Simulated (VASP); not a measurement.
# Ti (P6/mmm) in VASP: further runs

Ti is run at these levels: PBEsol; tasks: single point.

Program: VASP 6.6.1. These are calculated values, not measurements. Logs are shortened: lines on timing, memory, paths and dates and some standing lists are left out, and cuts for length are marked.

**1. The cell of the first run**

Symmetry: P6/mmm, No. 191, hexagonal system. Conventional cell: a = 4.434 Å, b = 4.434 Å, c = 3.134 Å, α = 90.00°, β = 90.00°, γ = 120.00°. Within 4.0 Å of Ti (site symmetry 6/mmm) lie 14 Ti at 3.00 to 3.13 Å. Ti (site symmetry -6m2) has 11 Ti at 2.56 to 3.13 Å within 3.4 Å.

This isn't the form of Ti at room conditions, which is hcp.

**2. Single point, PBEsol**

Input file INCAR:

```
SYSTEM = Ti
PREC = Accurate ; ENCUT = 550
EDIFF = 1E-6 ; ISMEAR = 0
SIGMA = 0.15 ; LREAL = .False.
LASPH = .True. ; NELM = 300
ALGO = All ; ISIF = 2
LWAVE = .False. ; LCHARG = .True.
GGA = PS ; LVHAR = .True.
NBANDS = 25 ; GGA_COMPAT = .False.
ISEARCH = 1 ; KPAR = 4
```

Input file KPOINTS:

```
Automatic mesh
0
Gamma
  12 12 14
  0 0 0
```

Input file POSCAR:

```
Ti
1.0
    4.4336000000      0.0000000000      0.0000000000
   -2.2168000000      3.8396102302      0.0000000000
    0.0000000000      0.0000000000      3.1341000000
Ti
3
Direct
    0.0000000000      0.0000000000      0.0000000000
    0.3333333333      0.6666666667      0.5000000000
    0.6666666667      0.3333333333      0.5000000000
```

Potentials or basis: VASP PAW PBE potentials, release 64 (Ti_sv).

On the command line:

```console
$ cat potpaw_PBE.64/Ti_sv/POTCAR > POTCAR
$ mpirun -np 4 vasp_std > vasp.out
```

OUTCAR:

```text
SYSTEM = Ti
   PREC = Accurate
   ENCUT = 550
   EDIFF = 1E-6
   ISMEAR = 0
   LREAL = .False.
   LASPH = .True.
   NELM = 300
   ISIF = 2
   GGA = PS

 ion  position               nearest neighbor table
   1  0.000  0.000  0.000-
   2  0.333  0.667  0.500-   3 2.56   3 2.56   3 2.56
   3  0.667  0.333  0.500-   2 2.56   2 2.56   2 2.56

  LATTYP: Found a hexagonal cell.
 ALAT       =     4.4336000000
 C/A-ratio  =     0.7068973295

  Lattice vectors:

 A1 = (   4.4336000000,   0.0000000000,   0.0000000000)
 A2 = (  -2.2168000000,   3.8396102302,   0.0000000000)
 A3 = (   0.0000000000,   0.0000000000,   3.1341000000)

Analysis of symmetry for initial positions (statically):
=====================================================================
 Subroutine PRICEL returns:
 Original cell was already a primitive cell.

 Routine SETGRP: Setting up the symmetry group for a
 hexagonal supercell.

 Subroutine GETGRP returns: Found 24 space group operations
 (whereof 24 operations were pure point group operations)
 out of a pool of 24 trial point group operations.

The static configuration has the point symmetry D_6h.

Analysis of symmetry for dynamics (positions and initial velocities):
=====================================================================
 Subroutine PRICEL returns:
 Original cell was already a primitive cell.

 Routine SETGRP: Setting up the symmetry group for a
 hexagonal supercell.

 Subroutine GETGRP returns: Found 24 space group operations
 (whereof 24 operations were pure point group operations)
 out of a pool of 24 trial point group operations.

The dynamic configuration has the point symmetry D_6h.

 Subroutine INISYM returns: Found 24 space group operations
 (whereof 24 operations are pure point group operations),
 and found     1 'primitive' translations

----------------------------------------------------------------------------------------

                                     Primitive cell

  volume of cell :      53.3527

  direct lattice vectors                    reciprocal lattice vectors
     4.433600000  0.000000000  0.000000000     0.225550343  0.130221551  0.000000000
    -2.216800000  3.839610230  0.000000000     0.000000000  0.260443102  0.000000000
     0.000000000  0.000000000  3.134100000     0.000000000  0.000000000  0.319070866

  length of vectors
     4.433600000  4.433600000  3.134100000     0.260443102  0.260443102  0.319070866

  position of ions in fractional coordinates (direct lattice)
     0.000000000  0.000000000  0.000000000
     0.333333333  0.666666667  0.500000000
     0.666666667  0.333333333  0.500000000

  ion indices of the primitive-cell ions
   primitive index   ion index
                 1           1
                 2           2
                 3           3

----------------------------------------------------------------------------------------

 KPOINTS: Automatic mesh

Automatic generation of k-mesh.
 Grid dimensions read from file:
 generate k-points for:   12   12   14

 Generating k-lattice:

  Cartesian coordinates                     Fractional coordinates (reciprocal lattice)
     0.018795862  0.010851796  0.000000000     0.083333333  0.000000000  0.000000000
     0.000000000  0.021703592  0.000000000     0.000000000  0.083333333  0.000000000
     0.000000000  0.000000000  0.022790776     0.000000000  0.000000000  0.071428571

  Length of vectors
     0.021703592  0.021703592  0.022790776

  Shift w.r.t. Gamma in fractional coordinates (k-lattice)
     0.000000000  0.000000000  0.000000000

 Subroutine IBZKPT returns following result:
 ===========================================

 Found    152 irreducible k-points:

 Following reciprocal coordinates:
            Coordinates               Weight
  0.000000  0.000000  0.000000      1.000000
  0.083333  0.000000  0.000000      6.000000
  0.166667  0.000000  0.000000      6.000000
  0.250000  0.000000  0.000000      6.000000
  0.333333  0.000000  0.000000      6.000000
  0.416667  0.000000  0.000000      6.000000
[... 16 lines left out ...]
  0.250000  0.000000  0.071429     12.000000
  0.333333  0.000000  0.071429     12.000000
 [... further k-points ...]
   k-points           NKPTS =    152   k-points in BZ     NKDIM =    152   number of bands    NBANDS=     25
   number of dos      NEDOS =    301   number of ions     NIONS =      3
   total plane-waves  NPLWV =  31104
   dimension x,y,z NGX =    36 NGY =   36 NGZ =   24
   dimension x,y,z NGXF=    72 NGYF=   72 NGZF=   48
   ions per type =               3
   NGX,Y,Z   is equivalent  to a cutoff of  13.50, 13.50, 12.73 a.u.
   NGXF,Y,Z  is equivalent  to a cutoff of  27.00, 27.00, 25.46 a.u.
 SYSTEM =  Ti
   PREC   = accura    normal or accurate (medium, high low for compatibility)
   ISTART =      0    job   : 0-new  1-cont  2-samecut
   ICHARG =      2    charge: 1-file 2-atom 10-const
   ISPIN  =      1    spin polarized calculation?
   LNONCOLLINEAR =      F non collinear calculations
   LSORBIT =      F    spin-orbit coupling
   LASPH  =      T    aspherical Exc in radial PAW
   ENCUT  =  550.0 eV  40.42 Ry    6.36 a.u.   8.48  8.48  5.99*2*pi/ulx,y,z
   NELM   =    300;   NELMIN=  2; NELMDL= -5     # of ELM steps
   EDIFF  = 0.1E-05   stopping-criterion for ELM
   LREAL  =      F    real-space projection
[... 7 lines left out ...]
   TEBEG  =    0.0;   TEEND  =   0.0 temperature during run
   PSTRESS=    0.0 pullay stress
   NELECT =      36.0000    total number of electrons
   NUPDOWN=      -1.0000    fix difference up-down
   EMIN   =  10.00;   EMAX   =-10.00  energy-range for DOS
   EFERMI =   0.00;   METHOD = LEGACY
   ISMEAR =     0;   SIGMA  =   0.15  broadening in eV -4-tet -1-fermi 0-gaus
   EFERMI_NEDOS =   21; number of points for ismear=-14 and -15
   IALGO  =     58    algorithm
   IMIX   =      4    mixing-type and parameters
     AMIX     =   0.40;   BMIX     =  1.00
     AMIX_MAG =   1.60;   BMIX_MAG =  1.00
  volume/ion in A,a.u.               =      17.78       120.01
  Fermi-wavevector in a.u.,A,eV,Ry     =   1.435898  2.713453 28.052522  2.061802
  Thomas-Fermi vector in A             =   2.555146
   LORBIT       =      0    0 simple, 1 ext, 2 COOP (PROOUT), +10 PAW based schemes
   GGA     = PS    functional components
   LHFCALC =     F    Hartree Fock is set to
   AEXX    =    0.0000 exact exchange contribution
   IVDW    =     0    specifies the selected vdW correction
   LEPSILON=     F    determine dielectric tensor
   LRPA    =     F    only Hartree local field effects (RPA)
 non-spin polarized calculation
 Gauss-broadening in eV      SIGMA  =   0.15
  energy-cutoff  :      550.00
  volume of cell :       53.35
 maximum number of plane-waves:      1584
 NGX is ok and might be reduce to    36

 number of electron      36.0000002 magnetization

 Free energy of the ion-electron system (eV)
  ---------------------------------------------------
  ext. energy  EPLUGINS =         0.00000000
  ---------------------------------------------------
  free energy    TOTEN  =       -24.67194880 eV

  energy without entropy =      -24.63004716  energy(sigma->0) =      -24.65099798

 E-fermi :   7.8958     XC(G=0): -11.5011

 val. band max:        7.8948045031   @ k =   0.2500   0.2500   0.2143
 cond. band min:       7.8980393194   @ k =   0.4167   0.1667   0.5000
 fundamental gap:      0.0032348164
 Fermi energy:         7.8958309150

 k-point     1 :       0.0000    0.0000    0.0000
  band No.  band energies     occupation
      1     -48.9309      2.00000
      2     -48.5739      2.00000
      3     -48.3327      2.00000
      4     -25.3357      2.00000
      5     -25.3357      2.00000
      6     -25.1998      2.00000
[... 17 lines left out ...]
     24       9.1906      0.00000
     25       9.2196      0.00000

 k-point     2 :       0.0833    0.0000    0.0000
  band No.  band energies     occupation
      1     -48.9302      2.00000
      2     -48.5709      2.00000
      3     -48.3366      2.00000
      4     -25.3531      2.00000
      5     -25.3495      2.00000
      6     -25.1843      2.00000
[... 17 lines left out ...]
     24       9.3352      0.00000
     25       9.3571      0.00000

 k-point     3 :       0.1667    0.0000    0.0000
  band No.  band energies     occupation
      1     -48.9284      2.00000
      2     -48.5619      2.00000
      3     -48.3478      2.00000
      4     -25.3893      2.00000
      5     -25.3675      2.00000
      6     -25.1535      2.00000
[... 17 lines left out ...]
     24       9.5815      0.00000
     25       9.7269      0.00000

 k-point     4 :       0.2500    0.0000    0.0000
  band No.  band energies     occupation
      1     -48.9260      2.00000
      2     -48.5475      2.00000
      3     -48.3653      2.00000
      4     -25.4267      2.00000
      5     -25.3699      2.00000
      6     -25.1233      2.00000
[... 17 lines left out ...]
     24       9.8589      0.00000
     25      10.0165      0.00000
[... 477 lines left out ...]
 k-point    22 :       0.1667    0.0000    0.0714
  band No.  band energies     occupation
      1     -48.9273      2.00000
      2     -48.5614      2.00000
      3     -48.3471      2.00000
      4     -25.3853      2.00000
      5     -25.3649      2.00000
      6     -25.1543      2.00000
[... 17 lines left out ...]
     24       9.4939      0.00000
     25       9.8194      0.00000

 k-point    23 :       0.2500    0.0000    0.0714
  band No.  band energies     occupation
      1     -48.9250      2.00000
      2     -48.5469      2.00000
      3     -48.3645      2.00000
      4     -25.4219      2.00000
      5     -25.3681      2.00000
      6     -25.1255      2.00000
[... 17 lines left out ...]
     24       9.7987      0.00000
     25      10.2458      0.00000

 k-point    24 :       0.3333    0.0000    0.0714
  band No.  band energies     occupation
      1     -48.9228      2.00000
      2     -48.5284      2.00000
      3     -48.3858      2.00000
      4     -25.4521      2.00000
      5     -25.3546      2.00000
      6     -25.1031      2.00000
[... 17 lines left out ...]
     24       9.9871      0.00000
     25      10.4682      0.00000

 [... further k-points ...]

------------------------ aborting loop because EDIFF is reached ----------------------------------------

  FORCE on cell =-STRESS in cart. coord.  units (eV):
  Direction    XX          YY          ZZ          XY          YZ          ZX
  --------------------------------------------------------------------------------------
  -------------------------------------------------------------------------------------
  Total       -0.5895262     -0.5895262     -6.4734809      0.0000000     -0.0000000      0.0000000
  in kB      -17.7034223    -17.7034223   -194.3980731      0.0000000     -0.0000000      0.0000000
  external PRESSURE =     -76.6016393 kB  Pullay stress =       0.0000000 kB

 VOLUME and BASIS-vectors are now :
 -----------------------------------------------------------------------------
  energy-cutoff  :      550.00
  volume of cell :       53.35
      direct lattice vectors                 reciprocal lattice vectors
     4.433600000  0.000000000  0.000000000     0.225550343  0.130221551  0.000000000
    -2.216800000  3.839610230  0.000000000     0.000000000  0.260443102  0.000000000
     0.000000000  0.000000000  3.134100000     0.000000000  0.000000000  0.319070866

 POSITION                                       TOTAL-FORCE (eV/Angst)
 -----------------------------------------------------------------------------------
      0.00000      0.00000      0.00000         0.000000      0.000000      0.000000
     -0.00000      2.55974      1.56705         0.000000      0.000000     -0.000000
      2.21680      1.27987      1.56705        -0.000000     -0.000000      0.000000
 -----------------------------------------------------------------------------------
    total drift:                                0.000000      0.000000     -0.000000

  FREE ENERGIE OF THE ION-ELECTRON SYSTEM (eV)
  ---------------------------------------------------
  free  energy   TOTEN  =       -24.6719487997 eV

  energy  without entropy=      -24.6300469597  energy(sigma->0) =      -24.65099788
```

Wall time 55 s (4 MPI ranks of Intel Xeon 6975P-C (Granite Rapids), shared host); peak memory 0.47 GiB.

Results:

| Item | Value |
| --- | --- |
| Free energy | -24.6719 eV |
| Pressure | -7.7 GPa |
| Band gap on the k mesh | zero (bands 18 and 19 overlap by 0.55 eV) |

Levels at points of the mesh, in eV from the Fermi level:
```csv
k point,band 15,band 16,band 17,band 18,band 19,band 20,band 21,band 22
"(0.00, 0.00, 0.00)",-0.54,-0.54,-0.42,-0.42,0.66,1.07,1.08,1.17
"(0.50, 0.00, 0.00)",-2.50,-0.43,-0.15,-0.10,0.05,0.33,1.02,1.10
"(0.00, 0.00, 0.50)",-1.96,-1.96,-1.57,-1.57,1.05,1.05,1.45,1.45
"(0.50, 0.00, 0.50)",-1.47,-1.16,-1.12,-0.82,0.45,0.57,0.60,0.89
```

Caveat: the stress differs along the axes, from -19 to -2 GPa; the PAW data sets were made with another functional, which shifts forces and pressure a little.

**3. Single point, PBEsol**

This run uses another cell than the first one, of 16.46 Å³/atom.

Input file INCAR:

```
PREC = Accurate ; ENCUT = 550
EDIFF = 1E-6 ; ISMEAR = 0
SIGMA = 0.15 ; LREAL = F
LASPH = T ; NELM = 300
ALGO = All ; ISIF = 2
LWAVE = F ; LCHARG = F
GGA = PS ; NBANDS = 25
GGA_COMPAT = F ; ISEARCH = 1
KPAR = 4
```

Input file KPOINTS:

```
regular mesh
0
Gamma
  12 12 14
```

Input file POSCAR:

```
Ti
1.0
    4.5691000000      0.0000000000      0.0000000000
   -2.2845500000      3.9569566724      0.0000000000
    0.0000000000      0.0000000000      2.7312000000
Ti
3
Direct
    0.0000000000      0.0000000000      0.0000000000
    0.3333333333      0.6666666667      0.5000000000
    0.6666666667      0.3333333333      0.5000000000
```

Potentials or basis: VASP PAW PBE potentials, release 64 (Ti_sv).

On the command line:

```console
$ cat potpaw_PBE.64/Ti_sv/POTCAR > POTCAR
$ mpirun -np 4 vasp_std > vasp.out
```

Run time: 82 s. Hardware: 4 MPI ranks of Intel Xeon Platinum 8259CL at 2.50GHz (Skylake/Cascade Lake), shared host; peak memory 0.45 GiB.

It converged, with:

```yaml
Free_energy: -25.0458 eV
Pressure: 0.1 GPa
Band_gap_on_the_k_mesh: zero (bands 18 and 19 overlap by 0.30 eV)
```

Stress tensor (GPa, compression positive):
```
-2.37  0.00  0.00
 0.00 -2.37  0.00
 0.00  0.00  4.98
```

Levels at points of the mesh, in eV from the Fermi level:
```
           k point  band 16  band 17  band 18  band 19  band 20  band 21
(0.00, 0.00, 0.00)    -0.71    -0.62    -0.62    -0.17     0.54     1.35
(0.50, 0.00, 0.00)    -0.48    -0.41    -0.40     0.02     0.42     1.13
(0.00, 0.00, 0.50)    -1.64    -1.64    -1.48     1.00     1.00     1.41
(0.50, 0.00, 0.50)    -1.19    -0.61    -0.45     0.37     0.96     1.18
```

Caveat: the stress differs along the axes, from -2 to 5 GPa; the PAW data sets were made with another functional, which shifts forces and pressure a little.
